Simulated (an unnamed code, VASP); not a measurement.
# Two plane-wave programs on Ge

```xyz
4
Lattice="3.0829 0.0000 0.0000 -1.5414 2.6698 0.0000 0.0000 0.0000 9.8259" Properties=species:S:1:pos:R:3 pbc="T T T"
Ge    0.0000    0.0000    0.0000
Ge    3.0829    0.0000    4.9130
Ge    0.0000    1.7799    2.4565
Ge    1.5414    0.8899    7.3694
```

Alike in both runs: task single point; functional LDA; k mesh 14 × 14 × 4; occupations fermi-dirac, width 0.1 eV; no spin polarisation.

|  | VASP | unnamed code |
| --- | --- | --- |
| version | VASP 6.6.1 | unnamed code |
| potentials or method | VASP PAW LDA potentials, release 64 (Ge_d) | plane waves (420 eV) with PAW, scalar-relativistic |
| plane-wave cutoff (eV) | 520 | 420 |
| valence electrons in the cell | 56 | 56 |

The unnamed code gave:

```
pressure (GPa)                                                : -6.5
traceless stress, the component that is largest in VASP (GPa) : 1.54
```

**Question.** What did VASP give for the same quantities?

**Answer.** Pressure (GPa): -6.8; traceless stress, the component that is largest in VASP (GPa): 1.53.

The unnamed code warns that its potentials were made for another functional, while VASP's fit it. LDA's correlation is that of Perdew and Zunger in VASP and of Perdew and Wang (1992) in the unnamed code.

How long it took:

- unnamed code: 8.3 s of wall time on 2 threads of an Arm Neoverse V1.

Each run was timed once on a shared host, so it is rough. A run may also have computed things that aren't shown. The unnamed code was a development build. These times show the scale of the cost.
